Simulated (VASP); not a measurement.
A run of VASP 6.6.1 is set up as follows.

The input POSCAR:

```
Ni2PdO3
1.0
    0.0000000000      0.0000000000      3.1014330000
    0.0000000000     -3.2985360000      0.0000000000
    5.3904390000      1.6492680000     -1.5507160000
Ni Pd O
2 1 3
Direct
    0.3539000000      0.3539000000      0.7078000000
    0.6461000000      0.6461000000      0.2922000000
    0.0000000000      0.0000000000      0.0000000000
    0.0000000000      0.5000000000      0.0000000000
    0.1519000000      0.1519000000      0.3038000000
    0.8481000000      0.8481000000      0.6962000000
```

File INCAR.step1:

```
SYSTEM = Ni2PdO3
PREC = Accurate
ENCUT = 660
ISMEAR = 0
SIGMA = 0.0269
LREAL = .False.
LASPH = .True.
NELM = 120
NBANDS = 33
GGA = PE
ALGO = Normal
EDIFF = 1E-5
LWAVE = .True.
LCHARG = .False.
GGA_COMPAT = .False.
```

Contents of INCAR.step2:

```
SYSTEM = Ni2PdO3
PREC = Accurate
ENCUT = 660
EDIFF = 1E-6
ISMEAR = 0
SIGMA = 0.0269
LREAL = .False.
LASPH = .True.
NELM = 120
ALGO = Normal
ISIF = 2
LWAVE = .False.
LCHARG = .True.
METAGGA = R2SCAN
LMIXTAU = .True.
LELF = .True.
LVHAR = .True.
NBANDS = 33
ISTART = 1
GGA_COMPAT = .False.
```

File KPOINTS:

```
regular mesh
0
Gamma
  8 8 8
  0 0 0
```

Potentials or basis: VASP PAW PBE potentials, release 64 (Ni, Pd, O).

Launch:

```console
$ cat potpaw_PBE.64/Ni/POTCAR potpaw_PBE.64/Pd/POTCAR potpaw_PBE.64/O/POTCAR > POTCAR
$ cp INCAR.step1 INCAR
$ mpirun -np 1 vasp_std > vasp.out
$ cp INCAR.step2 INCAR
$ mpirun -np 1 vasp_std > vasp.out
```

Q: What does it give for the band gap on the k mesh?

A: Zero (bands 24 and 25 overlap by 0.99 eV).

Q: Estimate the largest force.

A: 14.974 eV/Å.

Stress tensor (GPa, compression positive):
```
147.47   0.00   0.00
  0.00 125.77   0.00
  0.00   0.00   6.84
```

Caveat: the stress differs along the axes, from 7 to 147 GPa; the PAW data sets were made with another functional, which shifts forces and pressure a little; the run has no spin polarisation; semilocal functionals often make such compounds metallic where correlation or magnetic order opens a gap, which also shifts bond lengths. With open d or f shells a metallic result of r2SCAN can be an artefact of self-interaction; +U or a hybrid may open a gap.

Cost: the r2SCAN single point behind this (6 atoms in its input) took 16 min on one MPI rank of virtual AMD Turin. The host was shared with other jobs.
